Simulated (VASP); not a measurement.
# CsSnI3: single point with PBE

The system is CsSnI3.

```
Cs Sn I
1.0
     6.20570    0.00000    0.00000
     0.00000    6.20570    0.00000
     0.00000    0.00000    6.01953
Cs Sn I
1 1 3
Direct
  0.00000 0.00000 0.00000
  0.50000 0.50000 0.50000
  0.00000 0.50000 0.50000
  0.50000 0.00000 0.50000
  0.50000 0.50000 0.00000
```

This cell differs from its parent crystal: strain +0.000 along x and y, -0.030 along z.

```json
{
  "Program": "VASP 6.6.1",
  "Task": "single point",
  "Functional": "PBE",
  "Potentials or basis": "VASP PAW PBE potentials, release 64 (Cs_sv, Sn_d, I)",
  "Cutoff": "520 eV",
  "k mesh": "6 × 6 × 6",
  "Occupations": "gaussian, width 0.03 eV",
  "Spin": "no spin polarisation",
  "Dipole correction": "no",
  "Further INCAR settings": "ALGO = Normal; EDIFF = 1e-07; NBANDS = 30"
}
```

| Item | Value |
| --- | --- |
| Pressure | 1.3 GPa |
| Band gap on the k mesh | 0.08 eV |

Stress tensor (GPa, compression positive):
```
0.84 0.00 0.00
0.00 0.84 0.00
0.00 0.00 2.18
```

Levels at points of the mesh, in eV from the valence-band top:
| k point | band 18 | band 19 | band 20 | band 21 | band 22 | band 23 | band 24 | band 25 | band 26 | band 27 |
| --- | --- | --- | --- | --- | --- | --- | --- | --- | --- | --- |
| (0.00, 0.00, 0.00) | -2.61 | -2.58 | -2.43 | -2.41 | -2.41 | 1.98 | 2.81 | 2.88 | 3.11 | 3.21 |
| (0.50, 0.00, 0.00) | -2.82 | -2.78 | -2.56 | -2.54 | -1.79 | 0.93 | 3.53 | 3.72 | 3.97 | 3.99 |
| (0.50, 0.50, 0.00) | -2.89 | -2.89 | -2.77 | -2.03 | -1.00 | 0.63 | 0.63 | 4.00 | 4.18 | 4.31 |
| (0.00, 0.00, 0.50) | -2.91 | -2.79 | -2.57 | -2.57 | -1.54 | 0.99 | 3.67 | 3.74 | 3.94 | 4.05 |
| (0.50, 0.00, 0.50) | -2.95 | -2.92 | -2.77 | -1.96 | -0.77 | 0.53 | 0.71 | 3.73 | 4.01 | 4.17 |
| (0.50, 0.50, 0.50) | -2.76 | -2.00 | -1.95 | -1.95 | 0.00 | 0.08 | 0.08 | 0.30 | 2.76 | 3.70 |

Run time: 4.6 min on 1 thread of Oxide Virtual Turin-like Processor, on a shared host, peak memory 0.45 GiB.

Caveat: the cell differs from its parent crystal (strain +0.000 along x and y, -0.030 along z); semilocal functionals underestimate gaps, and a narrow one can read as zero; spin-orbit coupling is left out, which moves the levels of the heavy elements. A k mesh can miss the band edges.
